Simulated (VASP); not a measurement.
# Ag (Pm-3m) in VASP: further runs, part 2 of 2

VASP 6.6.1. The steps go on from the part before.

## Step 3: Electric field gradients, r2SCAN (21.66 Å³/atom)

This run uses another cell than the first one, of 21.66 Å³/atom.

Contents of POSCAR:

```
Ag
1.0
    2.7876619696      0.0000000000      0.0000000000
    0.0000000000      2.7876619696      0.0000000000
    0.0000000000      0.0000000000      2.7876619696
Ag
1
Direct
    0.0000000000      0.0000000000      0.0000000000
```

Contents of INCAR.step1:

```
PREC     = Accurate       # precision mode
ENCUT    = 440            # plane-wave cutoff, eV
ISMEAR   = -1             # smearing method
SIGMA    = 0.05           # smearing width, eV
LREAL    = False          # projectors in reciprocal space
LASPH    = True           # aspherical terms in the spheres
NELM     = 120            # most SCF steps
NBANDS   = 12             # bands
GGA      = PE             # functional
ALGO     = Normal         # electronic algorithm
EDIFF    = 1E-5           # SCF threshold, eV
LWAVE    = True           # write WAVECAR
LCHARG   = False          # write CHGCAR
GGA_COMPAT= False
```

Contents of INCAR.step2:

```
PREC     = Accurate       # precision mode
ENCUT    = 440            # plane-wave cutoff, eV
EDIFF    = 1E-8           # SCF threshold, eV
ISMEAR   = -1             # smearing method
SIGMA    = 0.05           # smearing width, eV
LREAL    = False          # projectors in reciprocal space
LASPH    = True           # aspherical terms in the spheres
NELM     = 120            # most SCF steps
ALGO     = Normal         # electronic algorithm
ISIF     = 2              # what is computed and relaxed
LWAVE    = False          # write WAVECAR
LCHARG   = False          # write CHGCAR
METAGGA  = R2SCAN         # meta-GGA
LMIXTAU  = True         
LEFG     = True         
NBANDS   = 12             # bands
ISTART   = 1            
GGA_COMPAT= False
```

Contents of KPOINTS:

```
regular mesh
0
Gamma
  12 12 12
```

Potentials or basis: VASP PAW PBE potentials, release 64 (Ag).

Started as:

```
$ cat potpaw_PBE.64/Ag/POTCAR > POTCAR
$ cp INCAR.step1 INCAR
$ mpirun -np 1 vasp_std > vasp.out
$ cp INCAR.step2 INCAR
$ mpirun -np 1 vasp_std > vasp.out
```

OUTCAR:

```text
PREC = Accurate
   ENCUT = 440
   EDIFF = 1E-8
   ISMEAR = -1
   LREAL = False
   LASPH = True
   NELM = 120
   ISIF = 2
   METAGGA = R2SCAN
   ISTART = 1

 ion  position               nearest neighbor table
   1  0.000  0.000  0.000-

  LATTYP: Found a simple cubic cell.
 ALAT       =     2.7876619696

  Lattice vectors:

 A1 = (   2.7876619696,   0.0000000000,   0.0000000000)
 A2 = (   0.0000000000,   2.7876619696,   0.0000000000)
 A3 = (   0.0000000000,   0.0000000000,   2.7876619696)

Analysis of symmetry for initial positions (statically):
=====================================================================
 Subroutine PRICEL returns:
 Original cell was already a primitive cell.

 Routine SETGRP: Setting up the symmetry group for a
 simple cubic supercell.

 Subroutine GETGRP returns: Found 48 space group operations
 (whereof 48 operations were pure point group operations)
 out of a pool of 48 trial point group operations.

The static configuration has the point symmetry O_h .

Analysis of symmetry for dynamics (positions and initial velocities):
=====================================================================
 Subroutine PRICEL returns:
 Original cell was already a primitive cell.

 Routine SETGRP: Setting up the symmetry group for a
 simple cubic supercell.

 Subroutine GETGRP returns: Found 48 space group operations
 (whereof 48 operations were pure point group operations)
 out of a pool of 48 trial point group operations.

The dynamic configuration has the point symmetry O_h .

 Subroutine INISYM returns: Found 48 space group operations
 (whereof 48 operations are pure point group operations),
 and found     1 'primitive' translations

----------------------------------------------------------------------------------------

                                     Primitive cell

  volume of cell :      21.6631

  direct lattice vectors                    reciprocal lattice vectors
     2.787661970  0.000000000  0.000000000     0.358723551  0.000000000  0.000000000
     0.000000000  2.787661970  0.000000000     0.000000000  0.358723551  0.000000000
     0.000000000  0.000000000  2.787661970     0.000000000  0.000000000  0.358723551

  length of vectors
     2.787661970  2.787661970  2.787661970     0.358723551  0.358723551  0.358723551

  position of ions in fractional coordinates (direct lattice)
     0.000000000  0.000000000  0.000000000

  ion indices of the primitive-cell ions
   primitive index   ion index
                 1           1

----------------------------------------------------------------------------------------

 KPOINTS: regular mesh

Automatic generation of k-mesh.
 Grid dimensions read from file:
 generate k-points for:   12   12   12

 Generating k-lattice:
[... 70 lines left out ...]
   POTIM  = 0.5000    time-step for ionic-motion
   TEBEG  =    0.0;   TEEND  =   0.0 temperature during run
   PSTRESS=    0.0 pullay stress
   NELECT =      11.0000    total number of electrons
   NUPDOWN=      -1.0000    fix difference up-down
   EMIN   =  10.00;   EMAX   =-10.00  energy-range for DOS
   EFERMI =   0.00;   METHOD = LEGACY
   ISMEAR =    -1;   SIGMA  =   0.05  broadening in eV -4-tet -1-fermi 0-gaus
   EFERMI_NEDOS =   21; number of points for ismear=-14 and -15
   IALGO  =     38    algorithm
   IMIX   =      4    mixing-type and parameters
     AMIX     =   0.40;   BMIX     =  1.00
     AMIX_MAG =   1.60;   BMIX_MAG =  1.00
  volume/ion in A,a.u.               =      21.66       146.19
  Fermi-wavevector in a.u.,A,eV,Ry     =   1.306067  2.468110 23.208985  1.705812
  Thomas-Fermi vector in A             =   2.436894
   LORBIT       =      0    0 simple, 1 ext, 2 COOP (PROOUT), +10 PAW based schemes
   METAGGA = R2SCAN    functional components
   LHFCALC =     F    Hartree Fock is set to
   AEXX    =    0.0000 exact exchange contribution
   IVDW    =     0    specifies the selected vdW correction
   LEPSILON=     F    determine dielectric tensor
   LRPA    =     F    only Hartree local field effects (RPA)
 non-spin polarized calculation
  energy-cutoff  :      440.00
  volume of cell :       21.66
 maximum number of plane-waves:       468
 NGX is ok and might be reduce to    20
   NGX =  9   NGY =  9   NGZ =  9

 number of electron      11.0000006 magnetization

 Free energy of the ion-electron system (eV)
  ---------------------------------------------------
  ext. energy  EPLUGINS =         0.00000000
  ---------------------------------------------------
  free energy    TOTEN  =       -20.99119504 eV

  energy without entropy =      -20.98778798  energy(sigma->0) =      -20.98949151

 E-fermi :   5.4962     XC(G=0): -11.3117

 val. band max:        5.4573420156   @ k =   0.5000   0.0833   0.0000
 cond. band min:       5.5565355157   @ k =   0.3333   0.3333   0.1667
 fundamental gap:      0.0991935001
 Fermi energy:         5.4962477369

 k-point     1 :       0.0000    0.0000    0.0000
  band No.  band energies     occupation
      1      -0.7658      2.00000
      2      -0.3711      2.00000
      3      -0.3711      2.00000
      4       2.3713      2.00000
      5       2.3713      2.00000
      6       2.3713      2.00000
      7      19.5560      0.00000
      8      19.5560      0.00000
      9      19.5560      0.00000
     10      24.5199      0.00000
     11      24.5199      0.00000
     12      25.0144      0.00000
[... 331 lines left out ...]
 k-point    24 :       0.4167    0.3333    0.0000
  band No.  band energies     occupation
      1       0.0892      2.00000
      2       0.2498      2.00000
      3       1.6520      2.00000
      4       1.8235      2.00000
      5       2.1777      2.00000
      6       6.3119      0.00000
      7      10.0614      0.00000
      8      14.8856      0.00000
      9      18.1959      0.00000
     10      25.7827      0.00000
     11      27.2884      0.00000
     12      28.2616      0.00000

 [... further k-points ...]

------------------------ aborting loop because EDIFF is reached ----------------------------------------

  FORCE on cell =-STRESS in cart. coord.  units (eV):
  Direction    XX          YY          ZZ          XY          YZ          ZX
  --------------------------------------------------------------------------------------
  -------------------------------------------------------------------------------------
  Total       -0.6500329     -0.6500329     -0.6500329     -0.0000000     -0.0000000     -0.0000000
  in kB      -48.0756997    -48.0756997    -48.0756997     -0.0000000     -0.0000000     -0.0000000
  external PRESSURE =     -48.0756997 kB  Pullay stress =       0.0000000 kB

 VOLUME and BASIS-vectors are now :
 -----------------------------------------------------------------------------
  energy-cutoff  :      440.00
  volume of cell :       21.66
      direct lattice vectors                 reciprocal lattice vectors
     2.787661970  0.000000000  0.000000000     0.358723551  0.000000000  0.000000000
     0.000000000  2.787661970  0.000000000     0.000000000  0.358723551  0.000000000
     0.000000000  0.000000000  2.787661970     0.000000000  0.000000000  0.358723551

 POSITION                                       TOTAL-FORCE (eV/Angst)
 -----------------------------------------------------------------------------------
      0.00000      0.00000      0.00000         0.000000      0.000000      0.000000
 -----------------------------------------------------------------------------------
    total drift:                               -0.000000      0.000000      0.000000

  FREE ENERGIE OF THE ION-ELECTRON SYSTEM (eV)
  ---------------------------------------------------
  free  energy   TOTEN  =       -20.9911950423 eV

  energy  without entropy=      -20.9877879790  energy(sigma->0) =      -20.98949151

 Electric field gradients (V/A^2)
---------------------------------------------------------------------
 ion       V_xx      V_yy      V_zz      V_xy      V_xz      V_yz
---------------------------------------------------------------------
   1       0.000    -0.000    -0.000     0.000    -0.000    -0.000
---------------------------------------------------------------------

 Electric field gradients after diagonalization (V/A^2)
 (convention: |V_zz| > |V_xx| > |V_yy|)
----------------------------------------------------------------------
 ion       V_xx      V_yy      V_zz     asymmetry (V_yy - V_xx)/ V_zz
----------------------------------------------------------------------
   1       0.000    -0.000    -0.000       0.672
----------------------------------------------------------------------

           NMR quadrupolar parameters

 Cq : quadrupolar parameter    Cq=e*Q*V_zz/h
 eta: asymmetry parameters     (V_yy - V_xx)/ V_zz
 Q  : nuclear electric quadrupole moment in mb (millibarn)
----------------------------------------------------------------------
 ion       Cq(MHz)       eta       Q (mb)
----------------------------------------------------------------------
   1      -0.000       0.672       1.000
----------------------------------------------------------------------
```

Wall time 49 s (1 thread of Intel Xeon 8481C, shared host); peak memory 0.14 GiB.

Results:

- Free energy: -20.9912 eV
- Pressure: -4.8 GPa
- Band gap on the k mesh: zero (an odd number of electrons rules out a gap without spin polarisation)
- Largest electric field gradient by atom: under 0.05 V/Å² on every atom

Levels at points of the mesh, in eV from the Fermi level:
```tsv
k point	band 3	band 4	band 5	band 6	band 7	band 8
(0.00, 0.00, 0.00)	-5.87	-3.12	-3.12	-3.12	14.06	14.06
(0.50, 0.00, 0.00)	-4.01	-4.01	-3.04	-0.32	1.46	17.42
(0.50, 0.50, 0.00)	-3.86	-3.86	-2.39	3.97	3.97	7.16
(0.50, 0.50, 0.50)	-5.35	-2.33	-2.33	8.50	8.50	8.50
```

Caveat: the cell stands under tension; the PAW data sets were made with another functional, which shifts forces and pressure a little.

The gap in the log of VASP goes by the Fermi energy; the results here count the filled bands.